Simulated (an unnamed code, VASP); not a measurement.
## Mg3CdS2: VASP beside the unnamed code

```
Mg Cd S
1.0
     3.62086    0.00000    0.00000
    -1.81043    3.13575    0.00000
     0.00000    0.00000   21.55291
Mg Cd S
6 2 4
Direct
  0.66667 0.33333 0.85771
  0.00000 0.00000 0.00000
  0.33333 0.66667 0.14229
  0.00000 0.00000 0.50000
  0.33333 0.66667 0.35771
  0.66667 0.33333 0.64229
  0.00000 0.00000 0.25000
  0.00000 0.00000 0.75000
  0.33333 0.66667 0.92904
  0.66667 0.33333 0.07096
  0.33333 0.66667 0.57096
  0.66667 0.33333 0.42904
```

Alike in both runs: task single point; functional r2SCAN; k mesh 12 × 12 × 2; occupations gaussian, width 0.1 eV; no spin polarisation.

|  | VASP | unnamed code |
| --- | --- | --- |
| version | VASP 6.6.1 | unnamed code |
| potentials or method | VASP PAW PBE potentials, release 64 (Mg, Cd, S) | scalar-relativistic, plane waves, PAW |
| plane-wave cutoff (eV) | 660 | 500 |
| valence electrons in the cell | 60 | 124 |

|  | VASP | unnamed code | unnamed code less VASP |
| --- | --- | --- | --- |
| gap on the k mesh at the Fermi level (eV) | none | none | - |
| pressure (GPa) | -1.4 | -1.1 | +0.32 |
| rms of the force components (eV/Å) | 0.022 | 0.016 | -0.0063 |

VASP's potentials were made for PBE, not for r2SCAN. Atom by atom the forces differ by 0.006 eV/Å (rms over components). A gap of «none» marks a metal or a gap that the smearing closes. VASP's potentials hold 60 valence electrons a cell and the unnamed code's 124, so a difference there can come from the potentials and not from the codes.

Time and hardware:

|  | VASP | unnamed code |
| --- | --- | --- |
| wall time | not given | 39 s |
| run on | 1 core | 1 thread |
| processor | Intel Xeon Platinum 8559C (Emerald Rapids) | Intel Xeon 6975P-C (Granite Rapids) |
| launch command | `mpirun -np 1 vasp_std > vasp.out` | `dft run input.yaml --threads 1 --pin off --max-ram 2560MiB --backend cpu --events-out ev --progress --plain --runs-dir out` |

Each run was timed once on a shared host, so it is rough. A time includes anything else that the run computed. The unnamed code was a development build. These times show the scale of the cost.
